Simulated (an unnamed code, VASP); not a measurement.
One calculation of Hf2Pd2Se2Br2O3, two programs

```
Hf Pd Se Br O
1.0
     5.64143    0.00000    0.00000
    -2.82071    4.88562    0.00000
     0.00000    0.00000    8.35143
Hf Pd Se Br O
2 2 2 2 3
Direct
  0.33333 0.66667 0.54201
  0.66667 0.33333 0.54201
  0.33333 0.66667 0.12880
  0.66667 0.33333 0.12880
  0.33333 0.66667 0.85572
  0.66667 0.33333 0.85572
  0.00000 0.00000 0.13895
  0.00000 0.00000 0.65384
  0.50000 0.00000 0.42963
  0.00000 0.50000 0.42963
  0.50000 0.50000 0.42963
```

Change from the starting cell: volume scaled by 0.94.

Alike in both runs: task single point; functional PBE; k mesh 4 × 4 × 2; occupations fermi-dirac, width 0.05 eV; no spin polarisation.

|  | VASP | unnamed code |
| --- | --- | --- |
| version | VASP 6.6.1 | unnamed code |
| potentials or method | VASP PAW PBE potentials, release 64 (Hf_pv, Pd, Se, Br, O), cutoff 520 eV | all-electron LAPW, scalar-relativistic |

```tsv
	VASP	unnamed code	unnamed code less VASP
gap on the k mesh at the Fermi level (eV)	none	none	-
pressure (GPa)	5.0	5.4	+0.36
traceless stress, the component that is largest in VASP (GPa)	0.79	0.73	-0.064
rms of the force components (eV/Å)	0.429	0.476	+0.0462
```

Atom by atom the forces differ by 0.053 eV/Å (rms over components). A gap of «none» marks a metal or a gap that the smearing closes. The unnamed code ran all-electron here, and VASP with PAW potentials.

The k mesh is coarse, so the values compare programs but aren't converged. Spin-orbit coupling is off throughout. Noted on the unnamed code's run: the k mesh is thin for a metal, which can move the energy by tens of meV per atom.

Time and hardware:

|  | VASP | unnamed code |
| --- | --- | --- |
| wall time | not given | 69 s |
| run on | 1 core | 8 threads |
| processor | Intel Xeon 6975P-C (Granite Rapids) | Intel Xeon Platinum 8375C (Ice Lake) |
| launch command | `mpirun -np 1 vasp_std > vasp.out` | `dft run input.yaml --threads 8 --pin off --max-ram 24576MiB --backend cpu --events-out ev --progress --plain --runs-dir out` |

Each run was timed once on a host shared with other jobs, which can slow it. A time includes anything else that the run computed. The unnamed code was a development build.
